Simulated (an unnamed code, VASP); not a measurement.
## CdS: VASP beside the unnamed code

POSCAR

```
CdS
1.0
    0.0000000000      2.8569628861      2.8569628861
    2.8569628861      0.0000000000      2.8569628861
    2.8569628861      2.8569628861      0.0000000000
Cd S
1 1
Direct
    0.0000000000      0.0000000000      0.0000000000
    0.7500000000      0.7500000000      0.7500000000
```

The input INCAR.step1:

```
PREC = Accurate
ENCUT = 700
ISMEAR = -1
SIGMA = 0.05
LREAL = F
LASPH = T
NELM = 120
NBANDS = 20
GGA = PE
ALGO = Normal
EDIFF = 1E-5
LWAVE = T
LCHARG = F
GGA_COMPAT = F
```

The input INCAR.step2:

```
PREC = Accurate
ENCUT = 700
EDIFF = 1E-6
ISMEAR = -1
SIGMA = 0.05
LREAL = F
LASPH = T
NELM = 120
ALGO = Normal
ISIF = 2
LWAVE = F
LCHARG = F
METAGGA = R2SCAN
LMIXTAU = T
LUSE_VDW = T
IVDW_NL = 2
BPARAM = 11.95
CPARAM = 0.0093
NBANDS = 20
ISTART = 1
GGA_COMPAT = F
```

Contents of KPOINTS:

```
regular mesh
0
Gamma
  8 8 8
```

Contents of input.yaml:

```yaml
crystal:
  lattice:
    - [0.0, 2.8569628861, 2.8569628861]
    - [2.8569628861, 0.0, 2.8569628861]
    - [2.8569628861, 2.8569628861, 0.0]
  atoms:
    - { symbol: Cd, position: [0.0, 0.0, 0.0] }
    - { symbol: S, position: [0.75, 0.75, 0.75] }
hamiltonian:
  xc: r2scan
  pseudopotentials: { kind: paw }
  dispersion: rvv10
kpoints:
  mp_grid: { grid: [8, 8, 8] }
scf:
  occupations: { method: fermi_dirac, width: 0.05 }
output:
  forces: true
  stress: true
  eigenvalues: true
```

Alike in both runs: task single point; functional r2SCAN; dispersion rVV10; k mesh 8 × 8 × 8; occupations fermi-dirac, width 0.05 eV; no spin polarisation.

|  | VASP | unnamed code |
| --- | --- | --- |
| version | VASP 6.6.1 | unnamed code |
| potentials or method | VASP PAW PBE potentials, release 64 (Cd_sv_GW, S) | unnamed-code PAW |
| plane-wave cutoff (eV) | 700 | 500 |
| valence electrons in the cell | 26 | 26 |

The unnamed code gave:

| Quantity | Value |
| --- | --- |
| gap on the k mesh at the Fermi level (eV) | 1.67 |
| least direct gap on the mesh (eV) | 1.67 |
| pressure (GPa) | 5.2 |

Q: Which values does VASP return?

A: gap on the k mesh at the Fermi level (eV): 1.67; least direct gap on the mesh (eV): 1.67; pressure (GPa): 5.3.

VASP's potentials were made for PBE, not for r2SCAN.

How long it took:

- unnamed code: 3.6 s of wall time on 2 threads of an AMD EPYC 7B13 (Zen 3), started by `dft run input.yaml --threads 2 --pin off --max-ram 5120MiB --backend cpu --events-out ev --progress --plain --runs-dir out`.

Each time is that of a single run on a shared host, so it is rough. A run may also have computed things that aren't shown. The unnamed code was a development build.
